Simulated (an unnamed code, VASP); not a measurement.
**One calculation of LiAlH3, two programs**

Contents of INCAR:

```
SYSTEM = LiAlH3
PREC     = Accurate       ! precision mode
ENCUT    = 600            ! plane-wave cutoff, eV
EDIFF    = 1E-6           ! SCF threshold, eV
ISMEAR   = 0              ! smearing method
SIGMA    = 0.1            ! smearing width, eV
LREAL    = .FALSE.        ! projectors in reciprocal space
LASPH    = .TRUE.         ! aspherical terms in the spheres
NELM     = 60             ! most SCF steps
ALGO     = Normal         ! electronic algorithm
ISIF     = 3              ! what is computed and relaxed
LWAVE    = .FALSE.        ! write WAVECAR
LCHARG   = .FALSE.        ! write CHGCAR
GGA      = PE             ! functional
IBRION   = 2              ! ionic algorithm
NSW      = 90             ! ionic steps
EDIFFG   = -0.04          ! ionic threshold
```

KPOINTS

```
regular mesh
0
G
  4 4 4
  0 0 0
```

POSCAR

```
LiAlH3
1.0
    5.6802652100      0.0000000000      0.0000000000
    0.0000000000      5.6802652100      0.0000000000
    0.0000000000      0.0000000000      4.0165540500
Li Al H
2 2 6
Direct
    0.0000000000      0.5000000000      0.5000000000
    0.5000000000      0.0000000000      0.5000000000
    0.5000000000      0.5000000000      0.0000000000
    0.0000000000      0.0000000000      0.0000000000
    0.7911785600      0.2911785600      0.0000000000
    0.7088214400      0.7911785600      0.0000000000
    0.5000000000      0.5000000000      0.5000000000
    0.2088214400      0.7088214400      0.0000000000
    0.2911785600      0.2088214400      0.0000000000
    0.0000000000      0.0000000000      0.5000000000
```

Input for the unnamed code:

```yaml
crystal:
  lattice:
    - [5.68026521, 0.0, 0.0]
    - [0.0, 5.68026521, 0.0]
    - [0.0, 0.0, 4.01655405]
  atoms:
    - { symbol: Li, position: [0.0, 0.5, 0.5] }
    - { symbol: Li, position: [0.5, 0.0, 0.5] }
    - { symbol: Al, position: [0.5, 0.5, 0.0] }
    - { symbol: Al, position: [0.0, 0.0, 0.0] }
    - { symbol: H, position: [0.79117856, 0.29117856, 0.0] }
    - { symbol: H, position: [0.70882144, 0.79117856, 0.0] }
    - { symbol: H, position: [0.5, 0.5, 0.5] }
    - { symbol: H, position: [0.20882144, 0.70882144, 0.0] }
    - { symbol: H, position: [0.29117856, 0.20882144, 0.0] }
    - { symbol: H, position: [0.0, 0.0, 0.5] }
basis:
  ecutwfc: 420
kpoints:
  mp_grid: { grid: [4, 4, 4] }
hamiltonian:
  xc: pbe
scf:
  occupations: { method: gaussian, width: 0.1 }
  lower_state_search: "off"
output:
  forces: true
  stress: true
  eigenvalues: true
relax:
  adjacent_minimum: "off"
  f_tol: 0.04
  max_steps: 70
  cell: { stress_tol: 0.4 }
```

Alike in both runs: task relaxation of cell and atoms; functional PBE; k mesh 4 × 4 × 4; occupations gaussian, width 0.1 eV; no spin polarisation.

|  | VASP | unnamed code |
| --- | --- | --- |
| version | VASP 6.6.1 | unnamed code |
| potentials or method | VASP PAW PBE potentials, release 64 (Li_sv, Al, H), cutoff 600 eV | scalar-relativistic, plane waves, PAW |
| valence electrons in the cell | 18 | 18 |

```csv
,VASP,unnamed code,unnamed code less VASP
"gap on the k mesh at the Fermi level, each at its own relaxed structure (eV)",none,none,-
relaxed volume (Å³/atom),9.77,9.74,-0.031
relaxed length of the cell vector where the two differ most in proportion (Å),3.691,3.686,-0.0049
```

A gap of «none» marks a metal or a gap that the smearing closes.

The k mesh is coarse, so the values compare programs but aren't converged. Noted on VASP's run: the cutoff is under 1.25 times that of the potentials, so the pressure is a little rough; the volume moved by over 15 %.

Wall times: PBE cell relaxation in the unnamed code, 17 s on one thread of Arm Neoverse V2. The hosts were shared, and the unnamed code was a development build.
